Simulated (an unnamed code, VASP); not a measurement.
**Sb: VASP beside the unnamed code**

Contents of POSCAR:

```
Sb
1.0
    5.0798910022      0.0000000000      0.0000000000
   -2.5399455011      4.3993146563      0.0000000000
    0.0000000000      0.0000000000      6.1694404899
Sb
4
Direct
    0.0000000000      0.0000000000      0.2500000000
    0.0000000000      0.0000000000      0.7500000000
    0.3333333333      0.6666666667      0.7500000000
    0.6666666667      0.3333333333      0.2500000000
```

The input INCAR.step1:

```
SYSTEM = Sb
  PREC = Accurate
  ENCUT = 600
  ISMEAR = 0
  SIGMA = 0.1
  LREAL = .FALSE.
  LASPH = .TRUE.
  NELM = 60
  GGA = PE
  ALGO = Normal
  EDIFF = 1E-4
  LWAVE = .TRUE.
  LCHARG = .FALSE.
  KPAR = 4
```

INCAR.step2

```
SYSTEM = Sb
  PREC = Accurate
  ENCUT = 600
  EDIFF = 1E-6
  ISMEAR = 0
  SIGMA = 0.1
  LREAL = .FALSE.
  LASPH = .TRUE.
  NELM = 60
  ALGO = Normal
  ISIF = 3
  LWAVE = .FALSE.
  LCHARG = .FALSE.
  METAGGA = R2SCAN
  LMIXTAU = .TRUE.
  IBRION = 2
  NSW = 100
  EDIFFG = -0.01
  ISTART = 1
  KPAR = 4
```

The input KPOINTS:

```
regular mesh
0
G
  12 12 8
  0 0 0
```

Input for the unnamed code:

```yaml
crystal:
  lattice:
    - [5.0798910022, 0.0, 0.0]
    - [-2.5399455011, 4.3993146563, 0.0]
    - [0.0, 0.0, 6.1694404899]
  atoms:
    - { symbol: Sb, position: [0.0, 0.0, 0.25] }
    - { symbol: Sb, position: [0.0, 0.0, 0.75] }
    - { symbol: Sb, position: [0.3333333333, 0.6666666667, 0.75] }
    - { symbol: Sb, position: [0.6666666667, 0.3333333333, 0.25] }
basis:
  ecutwfc: 500
kpoints:
  mp_grid: { grid: [12, 12, 8] }
hamiltonian:
  xc: r2scan
scf:
  occupations: { method: gaussian, width: 0.1 }
output:
  forces: true
  stress: true
  eigenvalues: true
relax:
  adjacent_minimum: "off"
  f_tol: 0.01
  max_steps: 80
  cell: { stress_tol: 0.05 }
```

Alike in both runs: task relaxation of cell and atoms; functional r2SCAN; k mesh 12 × 12 × 8; occupations gaussian, width 0.1 eV; no spin polarisation.

|  | VASP | unnamed code |
| --- | --- | --- |
| version | VASP 6.6.1 | unnamed code |
| potentials or method | VASP PAW PBE potentials, release 64 (Sb) | scalar-relativistic, plane waves, PAW |
| plane-wave cutoff (eV) | 600 | 500 |
| valence electrons in the cell | 20 | 60 |

VASP gave:

```
gap on the k mesh at the Fermi level, each at its own relaxed structure (eV)  : none
relaxed volume (Å³/atom)                                                      : 34.43
relaxed length of the cell vector where the two differ most in proportion (Å) : 5.110
```

Question: Estimate the unnamed code's values.

Answer: gap on the k mesh at the Fermi level, each at its own relaxed structure (eV): none; relaxed volume (Å³/atom): 34.37; relaxed length of the cell vector where the two differ most in proportion (Å): 5.106.

VASP's potentials were made for PBE, not for r2SCAN. A gap of «none» marks a metal or a gap that the smearing closes. VASP's potentials hold 20 valence electrons a cell and the unnamed code's 60, so a difference there can come from the potentials and not from the codes.

Neither program's run includes spin-orbit coupling.
